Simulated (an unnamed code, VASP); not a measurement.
**Two plane-wave programs on AlP**

```xyz
2
Lattice="0.0000 2.7255 2.7255 2.7255 0.0000 2.7255 2.7255 2.7255 0.0000" Properties=species:S:1:pos:R:3 pbc="T T T"
P     4.0882    4.0882    4.0882
Al    0.0000    0.0000    0.0000
```

Alike in both runs: task single point; functional RPBE; dispersion D3(BJ); k mesh 8 × 8 × 8; no spin polarisation.

```csv
,VASP,unnamed code
version,VASP 6.6.1,unnamed code
potentials or method,"VASP PAW PBE potentials, release 64 (P, Al)",unnamed-code PAW
plane-wave cutoff (eV),500,420
occupations,"methfessel-paxton of order 1, width 0.05 eV","cold, width 0.05 eV"
valence electrons in the cell,8,8
```

|  | VASP | unnamed code | unnamed code less VASP |
| --- | --- | --- | --- |
| gap on the k mesh at the Fermi level (eV) | 1.65 | 1.65 | +0.004 |
| least direct gap on the mesh (eV) | 3.49 | 3.49 | -0.001 |
| pressure (GPa) | -6.5 | -6.2 | +0.25 |

VASP's potentials were made for PBE, not for RPBE.

How long it took:

|  | VASP | unnamed code |
| --- | --- | --- |
| wall time | not given | 1.1 s |
| run on | 1 core | 1 thread |
| processor | Intel Xeon 8259CL | Arm Neoverse V2 |
| launch command | `mpirun -np 1 vasp_std > vasp.out` | `dft run input.yaml --threads 1 --pin off --max-ram 2560MiB --backend cpu --events-out ev --progress --plain --runs-dir out` |

Each run was timed once on a shared host, so it is rough. A run may also have computed things that aren't shown. The unnamed code was a development build.
